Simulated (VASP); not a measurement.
# SiNi (Pnma) in VASP: a series of runs, part 2 of 2

VASP 6.6.1. Earlier steps stand in the parts before.

**3. Single point, PBE**

INCAR reads:

```
PREC     = Accurate       # precision mode
ENCUT    = 520            # plane-wave cutoff, eV
EDIFF    = 1E-6           # SCF threshold, eV
ISMEAR   = -1             # smearing method
SIGMA    = 0.15           # smearing width, eV
LREAL    = F              # projectors in reciprocal space
LASPH    = T              # aspherical terms in the spheres
NELM     = 80             # most SCF steps
ALGO     = Normal         # electronic algorithm
ISIF     = 2              # what is computed and relaxed
LWAVE    = F              # write WAVECAR
LCHARG   = T              # write CHGCAR
GGA      = PE             # functional
LELF     = T              # ELF
LVHAR    = T            
NBANDS   = 38             # bands
```

KPOINTS reads:

```
Automatic mesh
0
Gamma
  8 10 6
```

POSCAR reads:

```
SiNi
1.0
    5.1766382986      0.0000000000      0.0000000000
    0.0000000000      3.3551508197      0.0000000000
    0.0000000000      0.0000000000      5.6374547201
Si Ni
4 4
Direct
    0.3208622683      0.7500000000      0.0826390017
    0.1791377317      0.2500000000      0.5826390017
    0.8208622683      0.7500000000      0.4173609983
    0.6791377317      0.2500000000      0.9173609983
    0.0079803472      0.2500000000      0.1887436909
    0.4920196528      0.7500000000      0.6887436909
    0.5079803472      0.2500000000      0.3112563091
    0.9920196528      0.7500000000      0.8112563091
```

Potentials or basis: VASP PAW PBE potentials, release 64 (Si, Ni).

Launch:

```console
> cat potpaw_PBE.64/Si/POTCAR potpaw_PBE.64/Ni/POTCAR > POTCAR
> mpirun -np 1 vasp_std > vasp.out
```

OUTCAR:

```text
PREC = Accurate
   ENCUT = 520
   EDIFF = 1E-6
   ISMEAR = -1
   LREAL = F
   LASPH = T
   NELM = 80
   ISIF = 2
   GGA = PE

 ion  position               nearest neighbor table
   1  0.321  0.750  0.083-   8 2.29   7 2.33   7 2.33   6 2.39   5 2.41   5 2.41   4 2.67   4 2.67

   2  0.179  0.250  0.583-   7 2.29   8 2.33   8 2.33   5 2.39   6 2.41   6 2.41   3 2.67   3 2.67

   3  0.821  0.750  0.417-   6 2.29   5 2.33   5 2.33   8 2.39   7 2.41   7 2.41   2 2.67   2 2.67

   4  0.679  0.250  0.917-   5 2.29   6 2.33   6 2.33   7 2.39   8 2.41   8 2.41   1 2.67   1 2.67

   5  0.008  0.250  0.189-   4 2.29   3 2.33   3 2.33   2 2.39   1 2.41   1 2.41   7 2.68   7 2.68
                             8 2.71   8 2.71
   6  0.492  0.750  0.689-   3 2.29   4 2.33   4 2.33   1 2.39   2 2.41   2 2.41   8 2.68   8 2.68
                             7 2.71   7 2.71
   7  0.508  0.250  0.311-   2 2.29   1 2.33   1 2.33   4 2.39   3 2.41   3 2.41   5 2.68   5 2.68
                             6 2.71   6 2.71
   8  0.992  0.750  0.811-   1 2.29   2 2.33   2 2.33   3 2.39   4 2.41   4 2.41   6 2.68   6 2.68
                             5 2.71   5 2.71

  LATTYP: Found a simple orthorhombic cell.
 ALAT       =     3.3551508197
 B/A-ratio  =     1.5428928763
 C/A-ratio  =     1.6802388396

  Lattice vectors:

 A1 = (   0.0000000000,  -3.3551508197,   0.0000000000)
 A2 = (   5.1766382986,   0.0000000000,   0.0000000000)
 A3 = (   0.0000000000,   0.0000000000,   5.6374547201)

Analysis of symmetry for initial positions (statically):
=====================================================================
 Subroutine PRICEL returns:
 Original cell was already a primitive cell.

 Routine SETGRP: Setting up the symmetry group for a
 simple orthorhombic supercell.

 Subroutine GETGRP returns: Found  8 space group operations
 (whereof  2 operations were pure point group operations)
 out of a pool of  8 trial point group operations.

The static configuration has the point symmetry S_2 .
 The point group associated with its full space group is D_2h.

Analysis of symmetry for dynamics (positions and initial velocities):
=====================================================================
 Subroutine PRICEL returns:
 Original cell was already a primitive cell.

 Routine SETGRP: Setting up the symmetry group for a
 simple orthorhombic supercell.

 Subroutine GETGRP returns: Found  8 space group operations
 (whereof  2 operations were pure point group operations)
 out of a pool of  8 trial point group operations.

The dynamic configuration has the point symmetry S_2 .
 The point group associated with its full space group is D_2h.

 Subroutine INISYM returns: Found  8 space group operations
 (whereof  2 operations are pure point group operations),
 and found     1 'primitive' translations

----------------------------------------------------------------------------------------

                                     Primitive cell

  volume of cell :      97.9136

  direct lattice vectors                    reciprocal lattice vectors
     5.176638299  0.000000000  0.000000000     0.193175560  0.000000000  0.000000000
[... 58 lines left out ...]
  0.375000  0.000000  0.000000      2.000000
  0.500000  0.000000  0.000000      1.000000
  0.000000  0.100000  0.000000      2.000000
[... 16 lines left out ...]
  0.250000  0.400000  0.000000      4.000000
  0.375000  0.400000  0.000000      4.000000
 [... further k-points ...]
   k-points           NKPTS =    120   k-points in BZ     NKDIM =    120   number of bands    NBANDS=     38
   number of dos      NEDOS =    301   number of ions     NIONS =      8
   total plane-waves  NPLWV =  47040
   dimension x,y,z NGX =    40 NGY =   28 NGZ =   42
   dimension x,y,z NGXF=    80 NGYF=   56 NGZF=   84
   ions per type =               4   4
   NGX,Y,Z   is equivalent  to a cutoff of  12.85, 13.87, 12.39 a.u.
   NGXF,Y,Z  is equivalent  to a cutoff of  25.69, 27.75, 24.77 a.u.
 SYSTEM =  unknown system
   PREC   = accura    normal or accurate (medium, high low for compatibility)
   ISTART =      0    job   : 0-new  1-cont  2-samecut
   ICHARG =      2    charge: 1-file 2-atom 10-const
   ISPIN  =      1    spin polarized calculation?
   LNONCOLLINEAR =      F non collinear calculations
   LSORBIT =      F    spin-orbit coupling
   LASPH  =      T    aspherical Exc in radial PAW
   ENCUT  =  520.0 eV  38.22 Ry    6.18 a.u.   9.63  6.24 10.48*2*pi/ulx,y,z
   NELM   =     80;   NELMIN=  2; NELMDL= -5     # of ELM steps
   EDIFF  = 0.1E-05   stopping-criterion for ELM
   LREAL  =      F    real-space projection
   EDIFFG = 0.1E-04   stopping-criterion for IOM
   NSW    =      0    number of steps for IOM
   IBRION =     -1    ionic relax: 0-MD 1-quasi-New 2-CG
   NFREE  =      0    steps in history (QN), initial steepest desc. (CG)
   ISIF   =      2    stress and relaxation
   ISYM   =      2    0-nonsym 1-usesym 2-fastsym
   POTIM  = 0.5000    time-step for ionic-motion
   TEBEG  =    0.0;   TEEND  =   0.0 temperature during run
   PSTRESS=    0.0 pullay stress
   NELECT =      56.0000    total number of electrons
   NUPDOWN=      -1.0000    fix difference up-down
   EMIN   =  10.00;   EMAX   =-10.00  energy-range for DOS
   EFERMI =   0.00;   METHOD = LEGACY
   ISMEAR =    -1;   SIGMA  =   0.15  broadening in eV -4-tet -1-fermi 0-gaus
   EFERMI_NEDOS =   21; number of points for ismear=-14 and -15
   IALGO  =     38    algorithm
   IMIX   =      4    mixing-type and parameters
     AMIX     =   0.40;   BMIX     =  1.00
     AMIX_MAG =   1.60;   BMIX_MAG =  1.00
  volume/ion in A,a.u.               =      12.24        82.59
  Fermi-wavevector in a.u.,A,eV,Ry     =   1.358907  2.567963 25.124917  1.846629
  Thomas-Fermi vector in A             =   2.485701
   LORBIT       =      0    0 simple, 1 ext, 2 COOP (PROOUT), +10 PAW based schemes
   GGA     = PE    functional components
   LHFCALC =     F    Hartree Fock is set to
   AEXX    =    0.0000 exact exchange contribution
   IVDW    =     0    specifies the selected vdW correction
   LEPSILON=     F    determine dielectric tensor
   LRPA    =     F    only Hartree local field effects (RPA)
 non-spin polarized calculation
  energy-cutoff  :      520.00
  volume of cell :       97.91
 maximum number of plane-waves:      2672
 NGX is ok and might be reduce to    40

 number of electron      55.9999990 magnetization

 Free energy of the ion-electron system (eV)
  ---------------------------------------------------
  ext. energy  EPLUGINS =         0.00000000
  ---------------------------------------------------
  free energy    TOTEN  =       -47.68199035 eV

  energy without entropy =      -47.51062281  energy(sigma->0) =      -47.59630658

 E-fermi :  10.2748     XC(G=0): -12.1599

 val. band max:       10.2731723736   @ k =   0.0000   0.3000   0.0000
 cond. band min:      10.2787442964   @ k =   0.2500   0.1000   0.3333
 fundamental gap:      0.0055719227
 Fermi energy:        10.2747717599

 k-point     1 :       0.0000    0.0000    0.0000
  band No.  band energies     occupation
      1      -2.6311      2.00000
      2       0.6434      2.00000
      3       1.9763      2.00000
      4       2.5063      2.00000
      5       3.8336      2.00000
      6       4.2909      2.00000
[... 973 lines left out ...]
     37      16.1599      0.00000
     38      16.7484      0.00000

 [... further k-points ...]

------------------------ aborting loop because EDIFF is reached ----------------------------------------

  FORCE on cell =-STRESS in cart. coord.  units (eV):
  Direction    XX          YY          ZZ          XY          YZ          ZX
  --------------------------------------------------------------------------------------
  -------------------------------------------------------------------------------------
  Total        0.0297043     -0.0738887      0.0327937      0.0000000      0.0000000      0.0000000
  in kB        0.4860562     -1.2090547      0.5366099      0.0000000      0.0000000      0.0000000
  external PRESSURE =      -0.0621295 kB  Pullay stress =       0.0000000 kB

 VOLUME and BASIS-vectors are now :
 -----------------------------------------------------------------------------
  energy-cutoff  :      520.00
  volume of cell :       97.91
      direct lattice vectors                 reciprocal lattice vectors
     5.176638299  0.000000000  0.000000000     0.193175560  0.000000000  0.000000000
     0.000000000  3.355150820  0.000000000     0.000000000  0.298049195  0.000000000
     0.000000000  0.000000000  5.637454720     0.000000000  0.000000000  0.177385017

 POSITION                                       TOTAL-FORCE (eV/Angst)
 -----------------------------------------------------------------------------------
      1.66099      2.51636      0.46587        -0.000062     -0.000000      0.001374
      0.92733      0.83879      3.28460         0.000062      0.000000      0.001374
      4.24931      2.51636      2.35285        -0.000062     -0.000000     -0.001374
      3.51565      0.83879      5.17158         0.000062     -0.000000     -0.001374
      0.04131      0.83879      1.06403         0.010328      0.000000     -0.001768
      2.54701      2.51636      3.88276        -0.010328     -0.000000     -0.001768
      2.62963      0.83879      1.75469         0.010328      0.000000      0.001768
      5.13533      2.51636      4.57342        -0.010328     -0.000000      0.001768
 -----------------------------------------------------------------------------------
    total drift:                                0.000000      0.000000      0.000000

  FREE ENERGIE OF THE ION-ELECTRON SYSTEM (eV)
  ---------------------------------------------------
  free  energy   TOTEN  =       -47.6819903532 eV

  energy  without entropy=      -47.5106228127  energy(sigma->0) =      -47.59630658
```

Wall time 10 min (1 thread of Intel Xeon Platinum 8259CL at 2.50GHz (Skylake/Cascade Lake), shared host); peak memory 0.45 GiB.

Results:

| Property | Result |
| --- | --- |
| Free energy | -47.6820 eV |
| Pressure | 0.0 GPa |
| Largest force | 0.010 eV/Å |
| Band gap on the k mesh | zero (bands 28 and 29 overlap by 1.76 eV) |

Forces on the atoms (eV/Å):
```
Si   0.000  0.000  0.001
Si   0.000  0.000  0.001
Si   0.000  0.000 -0.001
Si   0.000  0.000 -0.001
Ni   0.010  0.000 -0.002
Ni  -0.010  0.000 -0.002
Ni   0.010  0.000  0.002
Ni  -0.010  0.000  0.002
```

Levels at points of the mesh, in eV from the Fermi level:
| k point | band 26 | band 27 | band 28 | band 29 | band 30 | band 31 |
| --- | --- | --- | --- | --- | --- | --- |
| (0.00, 0.00, 0.00) | -1.16 | -0.99 | -0.97 | 0.58 | 1.19 | 3.36 |
| (0.50, 0.00, 0.00) | -1.84 | 0.96 | 0.96 | 1.17 | 1.17 | 3.70 |
| (0.00, 0.50, 0.00) | -1.85 | -1.41 | -1.41 | -0.62 | -0.62 | 1.95 |
| (0.50, 0.50, 0.00) | -1.68 | -1.68 | -1.68 | 0.43 | 0.43 | 0.43 |
| (0.00, 0.00, 0.50) | -1.47 | -0.29 | -0.29 | 1.01 | 1.01 | 3.21 |
| (0.50, 0.00, 0.50) | -1.07 | 0.70 | 0.70 | 2.34 | 2.34 | 2.77 |
| (0.00, 0.50, 0.50) | -1.93 | -1.70 | -1.70 | 0.13 | 0.13 | 1.26 |
| (0.50, 0.50, 0.50) | -1.86 | -1.86 | -1.86 | 2.48 | 2.48 | 2.48 |

Spin polarisation is off, so any magnetic state and its effect on volume and gap are missing.

The gap in the log of VASP goes by the Fermi energy; the results here count the filled bands.